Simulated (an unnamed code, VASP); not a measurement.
**One calculation of CuI, two programs**

```
Cu I
1.0
     0.00000    3.01203    3.01203
     3.07227    0.00000    3.01203
     3.07227    3.01203    0.00000
Cu I
1 1
Cartesian
  0.0000 0.0000 0.0000
  1.5361 1.5060 1.5060
```

Change from the starting cell: uniaxial x strain +2.0%.

Alike in both runs: task single point; functional HSE06; k mesh 6 × 6 × 6; no spin polarisation.

```csv
,VASP,unnamed code
version,VASP 6.6.1,unnamed code
potentials or method,"VASP PAW PBE potentials, release 64 (Cu, I)","plane waves, PAW"
plane-wave cutoff (eV),520,420
occupations,"gaussian, width 0.01 eV",fixed
valence electrons in the cell,18,36
```

```csv
,VASP,unnamed code,unnamed code less VASP
gap on the k mesh at the Fermi level (eV),2.56,2.62,+0.052
pressure (GPa),0.3,0.6,+0.24
"traceless stress, the component that is largest in VASP (GPa)",-0.23,-0.23,0.000
```

VASP's potentials hold 18 valence electrons a cell and the unnamed code's 36, so a difference there can come from the potentials and not from the codes. The unnamed code's warnings: stress exchange threshold loose, stress scf threshold loose.

Spin-orbit coupling is off throughout.

How long it took:

|  | VASP | unnamed code |
| --- | --- | --- |
| wall time | not given | 57 s |
| run on | 4 cores (one MPI rank each) | 4 threads |
| processor | Intel Xeon Platinum 8259CL (Skylake/Cascade Lake) | AMD EPYC 7R43 (Zen 3) |
| launch command | `mpirun -np 4 vasp_std > vasp.out` | `dft run input.yaml --threads 4 --pin off --max-ram 4608MiB --backend cpu --events-out ev --progress --plain --runs-dir out` |

Each time is that of a single run on a shared host, so it is rough. A time includes anything else that the run computed. The unnamed code was a development build. These times show the scale of the cost.
